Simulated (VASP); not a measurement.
# Al3C (P6_3/mmc) in VASP: further runs

Al3C is run at these levels: PBE; tasks: relaxation of cell and atoms, single point.

Everything below comes from runs of VASP 6.6.1. Logs are shortened: lines on timing, memory, paths and dates and some standing lists are left out, and cuts for length are marked.

**1. The cell of the first run**

Symmetry: P6_3/mmc, No. 194, hexagonal system. Conventional cell: a = 4.319 Å, b = 4.319 Å, c = 7.546 Å, α = 90.00°, β = 90.00°, γ = 120.00°. Within 3.3 Å of Al (site symmetry -6m2) lie 3 C at 2.49 Å and 6 Al at 2.79 Å. Within 3.3 Å of Al (site symmetry 3m) lie 4 C at 2.51 to 2.79 Å and 7 Al at 2.52 to 2.79 Å. Within 3.3 Å of C (site symmetry -6m2) lie 11 Al at 2.49 to 2.79 Å.

**2. Relaxation of cell and atoms, PBE**

INCAR reads:

```
PREC     = Accurate       # precision mode
ENCUT    = 600            # plane-wave cutoff, eV
EDIFF    = 1E-7           # SCF threshold, eV
ISMEAR   = 0              # smearing method
SIGMA    = 0.1            # smearing width, eV
LREAL    = F              # projectors in reciprocal space
LASPH    = T              # aspherical terms in the spheres
NELM     = 120            # most SCF steps
ALGO     = Normal         # electronic algorithm
ISIF     = 3              # what is computed and relaxed
LWAVE    = F              # write WAVECAR
LCHARG   = F              # write CHGCAR
GGA      = PE             # functional
IBRION   = 2              # ionic algorithm
NSW      = 90             # ionic steps
EDIFFG   = -0.04          # ionic threshold
GGA_COMPAT= F            
NELMIN   = 4
```

KPOINTS reads:

```
regular mesh
0
Gamma
  6 6 2
```

POSCAR reads:

```
Al3C
1.0
    4.3191216810      0.0000000000      0.0000000000
   -2.1595608405      3.7404690978      0.0000000000
    0.0000000000      0.0000000000      7.5456122249
Al C
6 2
Direct
    0.0000000000      0.0000000000      0.2500000000
    0.0000000000      0.0000000000      0.7500000000
    0.3333333333      0.6666666667      0.5833000000
    0.6666666667      0.3333333333      0.0833000000
    0.3333333333      0.6666666667      0.9167000000
    0.6666666667      0.3333333333      0.4167000000
    0.3333333333      0.6666666667      0.2500000000
    0.6666666667      0.3333333333      0.7500000000
```

Potentials or basis: VASP PAW PBE potentials, release 64 (Al, C).

Started as:

```
$ cat potpaw_PBE.64/Al/POTCAR potpaw_PBE.64/C/POTCAR > POTCAR
$ mpirun -np 1 vasp_std > vasp.out
```

OUTCAR:

```text
PREC = Accurate
   ENCUT = 600
   EDIFF = 1E-7
   ISMEAR = 0
   LREAL = F
   LASPH = T
   NELM = 120
   ISIF = 3
   GGA = PE
   IBRION = 2
   NSW = 90
   EDIFFG = -0.04
   NELMIN = 4

 ion  position               nearest neighbor table
   1  0.000  0.000  0.250-   7 2.49   7 2.49   7 2.49   4 2.79   6 2.79   6 2.79   4 2.79   6 2.79
                             4 2.79
   2  0.000  0.000  0.750-   8 2.49   8 2.49   8 2.49   3 2.79   5 2.79   3 2.79   5 2.79   3 2.79
                             5 2.79
   3  0.333  0.667  0.583-   7 2.51   5 2.52   6 2.79   6 2.79   6 2.79   2 2.79   2 2.79   2 2.79

   4  0.667  0.333  0.083-   8 2.51   6 2.52   5 2.79   5 2.79   5 2.79   1 2.79   1 2.79   1 2.79

   5  0.333  0.667  0.917-   7 2.51   3 2.52   4 2.79   4 2.79   4 2.79   2 2.79   2 2.79   2 2.79

   6  0.667  0.333  0.417-   8 2.51   4 2.52   3 2.79   3 2.79   3 2.79   1 2.79   1 2.79   1 2.79

   7  0.333  0.667  0.250-   1 2.49   1 2.49   1 2.49   5 2.51   3 2.51
   8  0.667  0.333  0.750-   2 2.49   2 2.49   2 2.49   6 2.51   4 2.51

  LATTYP: Found a hexagonal cell.
 ALAT       =     4.3191216810
 C/A-ratio  =     1.7470246921

  Lattice vectors:

 A1 = (   4.3191216810,   0.0000000000,   0.0000000000)
 A2 = (  -2.1595608405,   3.7404690978,   0.0000000000)
 A3 = (   0.0000000000,   0.0000000000,   7.5456122249)

Analysis of symmetry for initial positions (statically):
=====================================================================
 Subroutine PRICEL returns:
 Original cell was already a primitive cell.

 Routine SETGRP: Setting up the symmetry group for a
 hexagonal supercell.

 Subroutine GETGRP returns: Found 24 space group operations
 (whereof 12 operations were pure point group operations)
 out of a pool of 24 trial point group operations.

The static configuration has the point symmetry D_3d.
 The point group associated with its full space group is D_6h.

Analysis of symmetry for dynamics (positions and initial velocities):
=====================================================================
 Subroutine PRICEL returns:
 Original cell was already a primitive cell.

 Routine SETGRP: Setting up the symmetry group for a
 hexagonal supercell.

 Subroutine GETGRP returns: Found 24 space group operations
 (whereof 12 operations were pure point group operations)
 out of a pool of 24 trial point group operations.

The dynamic configuration has the point symmetry D_3d.
 The point group associated with its full space group is D_6h.

 Subroutine INISYM returns: Found 24 space group operations
 (whereof 12 operations are pure point group operations),
 and found     1 'primitive' translations

----------------------------------------------------------------------------------------

                                     Primitive cell

  volume of cell :     121.9034

  direct lattice vectors                    reciprocal lattice vectors
     4.319121681  0.000000000  0.000000000     0.231528555  0.133673073  0.000000000
    -2.159560841  3.740469098  0.000000000     0.000000000  0.267346147  0.000000000
     0.000000000  0.000000000  7.545612225     0.000000000  0.000000000  0.132527351

  length of vectors
     4.319121681  4.319121681  7.545612225     0.267346147  0.267346147  0.132527351

  position of ions in fractional coordinates (direct lattice)
     0.000000000  0.000000000  0.250000000
     0.000000000  0.000000000  0.750000000
     0.333333333  0.666666667  0.583300000
     0.666666667  0.333333333  0.083300000
     0.333333333  0.666666667  0.916700000
     0.666666667  0.333333333  0.416700000
     0.333333333  0.666666667  0.250000000
     0.666666667  0.333333333  0.750000000

  ion indices of the primitive-cell ions
   primitive index   ion index
                 1           1
                 2           2
                 3           3
                 4           4
                 5           5
                 6           6
                 7           7
                 8           8

----------------------------------------------------------------------------------------

 KPOINTS: regular mesh

Automatic generation of k-mesh.
 Grid dimensions read from file:
 generate k-points for:    6    6    2

 Generating k-lattice:

  Cartesian coordinates                     Fractional coordinates (reciprocal lattice)
     0.038588092  0.022278846  0.000000000     0.166666667  0.000000000  0.000000000
     0.000000000  0.044557691  0.000000000     0.000000000  0.166666667  0.000000000
     0.000000000  0.000000000  0.066263676     0.000000000  0.000000000  0.500000000

  Length of vectors
     0.044557691  0.044557691  0.066263676

  Shift w.r.t. Gamma in fractional coordinates (k-lattice)
     0.000000000  0.000000000  0.000000000

 Subroutine IBZKPT returns following result:
 ===========================================

 Found     14 irreducible k-points:

 Following reciprocal coordinates:
            Coordinates               Weight
  0.000000  0.000000  0.000000      1.000000
  0.166667  0.000000  0.000000      6.000000
  0.333333  0.000000  0.000000      6.000000
  0.500000  0.000000  0.000000      3.000000
  0.166667  0.166667  0.000000      6.000000
  0.333333  0.166667  0.000000     12.000000
  0.333333  0.333333  0.000000      2.000000
  0.000000  0.000000  0.500000      1.000000
  0.166667  0.000000  0.500000      6.000000
  0.333333  0.000000  0.500000      6.000000
  0.500000  0.000000  0.500000      3.000000
  0.166667  0.166667  0.500000      6.000000
  0.333333  0.166667  0.500000     12.000000
  0.333333  0.333333  0.500000      2.000000
   k-points           NKPTS =     14   k-points in BZ     NKDIM =     14   number of bands    NBANDS=     18
   number of dos      NEDOS =    301   number of ions     NIONS =      8
   total plane-waves  NPLWV =  77760
   dimension x,y,z NGX =    36 NGY =   36 NGZ =   60
   dimension x,y,z NGXF=    72 NGYF=   72 NGZF=  120
   ions per type =               6   2
   NGX,Y,Z   is equivalent  to a cutoff of  13.86, 13.86, 13.22 a.u.
   NGXF,Y,Z  is equivalent  to a cutoff of  27.71, 27.71, 26.44 a.u.
 SYSTEM =  unknown system
   PREC   = accura    normal or accurate (medium, high low for compatibility)
   ISTART =      0    job   : 0-new  1-cont  2-samecut
   ICHARG =      2    charge: 1-file 2-atom 10-const
   ISPIN  =      1    spin polarized calculation?
   LNONCOLLINEAR =      F non collinear calculations
   LSORBIT =      F    spin-orbit coupling
   LASPH  =      T    aspherical Exc in radial PAW
   ENCUT  =  600.0 eV  44.10 Ry    6.64 a.u.   8.63  8.63 15.07*2*pi/ulx,y,z
   NELM   =    120;   NELMIN=  4; NELMDL= -5     # of ELM steps
   EDIFF  = 0.1E-06   stopping-criterion for ELM
   LREAL  =      F    real-space projection
   EDIFFG = -.4E-01   stopping-criterion for IOM
   NSW    =     90    number of steps for IOM
   IBRION =      2    ionic relax: 0-MD 1-quasi-New 2-CG
   NFREE  =      1    steps in history (QN), initial steepest desc. (CG)
   ISIF   =      3    stress and relaxation
   ISYM   =      2    0-nonsym 1-usesym 2-fastsym
   POTIM  = 0.5000    time-step for ionic-motion
   TEBEG  =    0.0;   TEEND  =   0.0 temperature during run
   PSTRESS=    0.0 pullay stress
   NELECT =      26.0000    total number of electrons
   NUPDOWN=      -1.0000    fix difference up-down
   EMIN   =  10.00;   EMAX   =-10.00  energy-range for DOS
   EFERMI =   0.00;   METHOD = LEGACY
   ISMEAR =     0;   SIGMA  =   0.10  broadening in eV -4-tet -1-fermi 0-gaus
   EFERMI_NEDOS =   21; number of points for ismear=-14 and -15
   IALGO  =     38    algorithm
   IMIX   =      4    mixing-type and parameters
     AMIX     =   0.40;   BMIX     =  1.00
     AMIX_MAG =   1.60;   BMIX_MAG =  1.00
  volume/ion in A,a.u.               =      15.24       102.83
  Fermi-wavevector in a.u.,A,eV,Ry     =   0.978124  1.848386 13.017057  0.956727
  Thomas-Fermi vector in A             =   2.108875
   LORBIT       =      0    0 simple, 1 ext, 2 COOP (PROOUT), +10 PAW based schemes
   GGA     = PE    functional components
   LHFCALC =     F    Hartree Fock is set to
   AEXX    =    0.0000 exact exchange contribution
   IVDW    =     0    specifies the selected vdW correction
   LEPSILON=     F    determine dielectric tensor
   LRPA    =     F    only Hartree local field effects (RPA)
 conjugate gradient relaxation of ions
 non-spin polarized calculation
 Gauss-broadening in eV      SIGMA  =   0.10
  energy-cutoff  :      600.00
  volume of cell :      121.90
 maximum number of plane-waves:      4096
 NGX is ok and might be reduce to    36
   NGX = 17   NGY = 17   NGZ = 31

--------------------------------------- Ionic step        1  -------------------------------------------

 number of electron      26.0000000 magnetization

 Free energy of the ion-electron system (eV)
  ---------------------------------------------------
  ext. energy  EPLUGINS =         0.00000000
  ---------------------------------------------------
  free energy    TOTEN  =       -32.50852166 eV

  energy without entropy =      -32.48957035  energy(sigma->0) =      -32.49904600

------------------------ aborting loop because EDIFF is reached ----------------------------------------

  FORCE on cell =-STRESS in cart. coord.  units (eV):
  Direction    XX          YY          ZZ          XY          YZ          ZX
  --------------------------------------------------------------------------------------
  -------------------------------------------------------------------------------------
  Total       -4.4876299     -4.4876299     -1.8061601      0.0000000      0.0000000      0.0000000
  in kB      -58.9809306    -58.9809306    -23.7383671      0.0000000      0.0000000      0.0000000
  external PRESSURE =     -47.2334094 kB  Pullay stress =       0.0000000 kB
[... 107 lines left out ...]
  FREE ENERGIE OF THE ION-ELECTRON SYSTEM (eV)
  ---------------------------------------------------
  free  energy   TOTEN  =       -33.0014347006 eV

  energy  without entropy=      -32.9743123614  energy(sigma->0) =      -32.98787353

[... ionic steps 4 to 22 ...]

--------------------------------------- Ionic step       23  -------------------------------------------

 number of electron      26.0000000 magnetization

------------------------ aborting loop because EDIFF is reached ----------------------------------------

  FORCE on cell =-STRESS in cart. coord.  units (eV):
  Direction    XX          YY          ZZ          XY          YZ          ZX
  --------------------------------------------------------------------------------------
  -------------------------------------------------------------------------------------
  Total        0.1746300      0.1746300      0.0912789     -0.0000000      0.0000000      0.0000000
  in kB        2.4515040      2.4515040      1.2813985     -0.0000000      0.0000000      0.0000000
  external PRESSURE =       2.0614688 kB  Pullay stress =       0.0000000 kB
[... 69 lines left out ...]
  energy  without entropy=      -33.7502488494  energy(sigma->0) =      -33.76784873

--------------------------------------- Ionic step       25  -------------------------------------------

 number of electron      26.0000000 magnetization

 Free energy of the ion-electron system (eV)
  ---------------------------------------------------
  ext. energy  EPLUGINS =         0.00000000
  ---------------------------------------------------
  free energy    TOTEN  =       -33.78788161 eV

  energy without entropy =      -33.74865112  energy(sigma->0) =      -33.76826636

 E-fermi :   7.7414     XC(G=0): -10.4419

 val. band max:        7.7254759914   @ k =   0.1667   0.1667   0.5000
 cond. band min:       7.7615121257   @ k =   0.1667   0.0000   0.0000
 fundamental gap:      0.0360361343
 Fermi energy:         7.7414087460

 k-point     1 :       0.0000    0.0000    0.0000
  band No.  band energies     occupation
      1      -5.3767      2.00000
      2      -3.7182      2.00000
      3      -0.8082      2.00000
      4       2.5721      2.00000
      5       3.2644      2.00000
      6       3.8224      2.00000
[... 10 lines left out ...]
     17       8.4890      0.00000
     18       8.4890      0.00000
[... 306 lines left out ...]
  FREE ENERGIE OF THE ION-ELECTRON SYSTEM (eV)
  ---------------------------------------------------
  free  energy   TOTEN  =       -33.7878816075 eV

  energy  without entropy=      -33.7486511196  energy(sigma->0) =      -33.76826636

 reached required accuracy - stopping structural energy minimisation
```

Run time: 4.7 min. Hardware: 1 thread of Intel Xeon 6975P-C (Granite Rapids), shared host; peak memory 0.28 GiB.

Results:

- Free energy: -33.7879 eV
- Relaxed volume: 14.26 Å³/atom
- Relaxed cell: a = 4.467 Å, b = 4.467 Å, c = 6.603 Å, α = 90.00°, β = 90.00°, γ = 120.00°
- Space group after relaxing (to 0.1 Å): P6_3/mmc (No. 194)
- Energy gained by relaxing: 159.9 meV/atom
- Ionic steps: 25
- Pressure after relaxing: 0.1 GPa
- Largest force after relaxing: 0.004 eV/Å
- Band gap on the k mesh: zero (bands 13 and 14 overlap by 1.68 eV)

Forces in eV/Å, atoms in the order of the input:
```
Al   0.000  0.000  0.000
Al   0.000  0.000  0.000
Al   0.000  0.000  0.004
Al   0.000  0.000  0.004
Al   0.000  0.000 -0.004
Al   0.000  0.000 -0.004
C    0.000  0.000  0.000
C    0.000  0.000  0.000
```

Stress tensor (GPa, compression positive):
```
 0.26  0.00  0.00
 0.00  0.26  0.00
 0.00  0.00 -0.26
```

The path:
```tsv
step	energy change (eV)	largest force (eV/Å)	pressure (GPa)	volume (Å³)
1	0.0000	1.5028	-4.72	121.90
2	-0.4542	0.7508	-0.28	114.14
3	-0.4929	0.4932	2.05	111.21
4	-0.6507	0.3885	0.55	112.68
5	-1.0626	0.2448	-2.11	116.91
6	0.9124	4.5562	9.81	124.53
7	-1.1168	0.2341	-2.48	117.71
8	-0.9968	0.9335	-0.10	121.23
9	-1.1756	0.0440	-2.34	118.74
10	-1.1837	0.0979	-2.09	119.27
11	-0.9735	1.4253	4.62	113.82
12	-1.1975	0.2747	-0.97	118.18
13	-1.2300	0.2217	0.02	115.74
14	-1.2411	0.1330	1.26	113.02
15	-1.2552	0.0176	1.07	112.79
16	-1.2591	0.0635	0.97	112.64
17	-1.2596	0.0932	0.93	112.58
18	-1.2690	0.0472	0.43	113.44
19	-1.2735	0.0293	-0.27	114.76
20	-1.2736	0.0217	-0.20	114.63
21	-1.2744	0.0454	-0.03	114.43
22	-1.2748	0.0798	0.22	114.13
23	-1.2754	0.0758	0.21	114.13
24	-1.2769	0.0593	0.16	114.12
25	-1.2794	0.0037	0.09	114.09
```

Final structure:
```
Al C
1.0
     4.46651    0.00000    0.00000
    -2.23326    3.86811    0.00000
     0.00000    0.00000    6.60339
Al C
6 2
Cartesian
  0.0000 0.0000 1.6508
  0.0000 0.0000 4.9525
  0.0000 2.5787 3.6460
  2.2333 1.2894 0.3443
  0.0000 2.5787 6.2591
  2.2333 1.2894 2.9574
  0.0000 2.5787 1.6508
  2.2333 1.2894 4.9525
```

Levels at points of the mesh, in eV from the Fermi level:
```
           k point  band 8  band 9  band 10  band 11  band 12  band 13  band 14  band 15  band 16  band 17
(0.00, 0.00, 0.00)   -3.89   -3.05    -3.05    -0.52    -0.52    -0.13     0.13     0.46     0.46     0.75
(0.50, 0.00, 0.00)   -4.17   -3.29    -2.87    -2.56    -0.92     0.67     1.27     1.97     2.08     2.48
(0.00, 0.00, 0.50)   -3.43   -3.43    -3.43    -0.84    -0.84    -0.84    -0.84    -0.82    -0.82     1.64
(0.50, 0.00, 0.50)   -4.59   -3.57    -3.57    -1.61    -1.61     0.84     0.84     1.42     1.42     2.19
```

Caveat: the k points lie up to 0.48 Å⁻¹ apart in the final cell, too coarse for converged energies and pressures of a metal.

**3. Single point, PBE**

This run uses another cell than the first one, of 14.43 Å³/atom.

INCAR reads:

```
SYSTEM = Al3C
PREC = Accurate
ENCUT = 600
EDIFF = 1E-6
ISMEAR = 0
SIGMA = 0.1
LREAL = .False.
LASPH = .True.
NELM = 120
ALGO = Normal
ISIF = 2
LWAVE = .False.
LCHARG = .False.
GGA = PE
NBANDS = 23
GGA_COMPAT = .False.
```

KPOINTS reads:

```
regular mesh
0
Gamma
  12 12 6
  0 0 0
```

POSCAR reads:

```
Al3C
1.0
    4.4677841474      0.0000000000      0.0000000000
   -2.2338920737      3.8692145703      0.0000000000
    0.0000000000      0.0000000000      6.6800994627
Al C
6 2
Direct
    0.0000000000      0.0000000000      0.2500000000
    0.0000000000      0.0000000000      0.7500000000
    0.3333333333      0.6666666667      0.5485777896
    0.6666666667      0.3333333333      0.0485777896
    0.3333333333      0.6666666667      0.9514222104
    0.6666666667      0.3333333333      0.4514222104
    0.3333333333      0.6666666667      0.2500000000
    0.6666666667      0.3333333333      0.7500000000
```

Potentials or basis: VASP PAW PBE potentials, release 64 (Al, C).

Started as:

```
$ cat potpaw_PBE.64/Al/POTCAR potpaw_PBE.64/C/POTCAR > POTCAR
$ mpirun -np 1 vasp_std > vasp.out
```

Run time: 89 s. Hardware: 1 thread of Intel Xeon 6975P-C (Granite Rapids), shared host; peak memory 0.37 GiB.

Results (log left out):

- Free energy: -33.9083 eV
- Pressure: 0.0 GPa
- Largest force: 0.004 eV/Å
- Band gap on the k mesh: zero (bands 13 and 14 overlap by 1.56 eV)

Forces in eV/Å, atoms in the order of the input:
```
Al   0.000  0.000  0.000
Al   0.000  0.000  0.000
Al   0.000  0.000  0.004
Al   0.000  0.000  0.004
Al   0.000  0.000 -0.004
Al   0.000  0.000 -0.004
C    0.000  0.000  0.000
C    0.000  0.000  0.000
```

Levels at points of the mesh, in eV from the Fermi level:
| k point | band 11 | band 12 | band 13 | band 14 | band 15 | band 16 |
| --- | --- | --- | --- | --- | --- | --- |
| (0.00, 0.00, 0.00) | -0.42 | -0.42 | -0.13 | 0.22 | 0.50 | 0.50 |
| (0.50, 0.00, 0.00) | -2.55 | -0.94 | 0.58 | 1.29 | 1.95 | 2.06 |
| (0.00, 0.00, 0.50) | -0.77 | -0.77 | -0.77 | -0.77 | -0.76 | -0.76 |
| (0.50, 0.00, 0.50) | -1.68 | -1.68 | 0.79 | 0.79 | 1.37 | 1.37 |

[end of part 1 of 2]
